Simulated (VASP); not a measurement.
Li3H2:

```
CELL_PARAMETERS angstrom
5.29677 -1.45307 0.00000
5.29677 1.45307 0.00000
-1.97666 0.00000 7.39131
ATOMIC_POSITIONS crystal
Li 0.86867 0.86867 0.50216
Li 0.13133 0.13133 0.49784
Li 0.59722 0.59722 0.17381
Li 0.40278 0.40278 0.82619
Li 0.85546 0.85546 0.13714
Li 0.14454 0.14454 0.86286
H 0.46582 0.46582 0.35617
H 0.53418 0.53418 0.64383
H 0.25637 0.25637 0.27622
H 0.74363 0.74363 0.72378
```

The cell was generated, and may not be a known phase.

| Property | Result |
| --- | --- |
| Program | VASP 6.6.1 |
| Task | relaxation of cell and atoms |
| Functional | PBE |
| Potentials or basis | VASP PAW PBE potentials, release 64 (Li_sv, H_h) |
| Cutoff | 1230 eV |
| k mesh | 6 × 6 × 2 |
| Occupations | gaussian, width 0.2 eV |
| Spin | no spin polarisation |

At the start: pressure -2.9 GPa; volume 11.38 Å³/atom.

Q: Where does the relaxation end?

A: Over 17 steps the energy falls by 182.4 meV/atom and the volume is 11.16 Å³/atom (-1.9 %); space group C2/m (No. 12, to 0.1 Å) before and after.

The path:
```
step  energy change (eV)  largest force (eV/Å)  pressure (GPa)  volume (Å³)
   1              0.0000                1.1224           -2.91       113.78
   2             -0.3602                1.0112           -2.47       110.39
   3             -1.0544                0.5230           -0.33       100.47
   4              0.3420                1.5922           10.14        81.78
   5             -1.0975                0.4884            0.63        97.44
   6             -1.1041                0.4533            1.26        95.75
   7             -1.2197                0.4079            0.96        96.50
   8             -1.3097                0.4400            0.57        97.95
   9             -1.4375                0.3090            0.08        99.80
  10             -1.5576                0.4107           -0.38       103.77
  11             -1.6856                0.2249            0.18       104.18
  12             -1.7107                0.1945            0.78       104.36
  13             -1.7653                0.1146            0.24       107.67
  14             -1.7800                0.1623           -0.16       111.20
  15             -1.8063                0.1155           -0.27       112.61
  16             -1.8079                0.1126           -0.29       113.01
  17             -1.8239                0.0784            0.11       111.63
```

Final structure:
```
Li H
1.0
     5.56769   -1.33968   -0.87683
     5.56769    1.33968   -0.87683
    -3.41124    0.00000    8.02011
Li H
6 4
Direct
  0.86574 0.86574 0.51881
  0.13426 0.13426 0.48119
  0.62609 0.62609 0.19471
  0.37391 0.37391 0.80529
  0.88224 0.88224 0.17147
  0.11776 0.11776 0.82853
  0.51044 0.51044 0.30983
  0.48956 0.48956 0.69017
  0.24135 0.24135 0.35260
  0.75865 0.75865 0.64740
```

Caveat: the k points lie up to 0.41 Å⁻¹ apart in the final cell, too coarse for converged energies and pressures of a metal; the relaxation stopped at a loose force limit of 0.08 eV/Å, so its end isn't a converged minimum.

The PBE cell relaxation behind this (10 atoms in its input) took 39 min (wall time) on one MPI rank of Intel Xeon 6975P-C (Granite Rapids). Command: `mpirun -np 1 vasp_std > vasp.out`. The host was shared with other jobs.
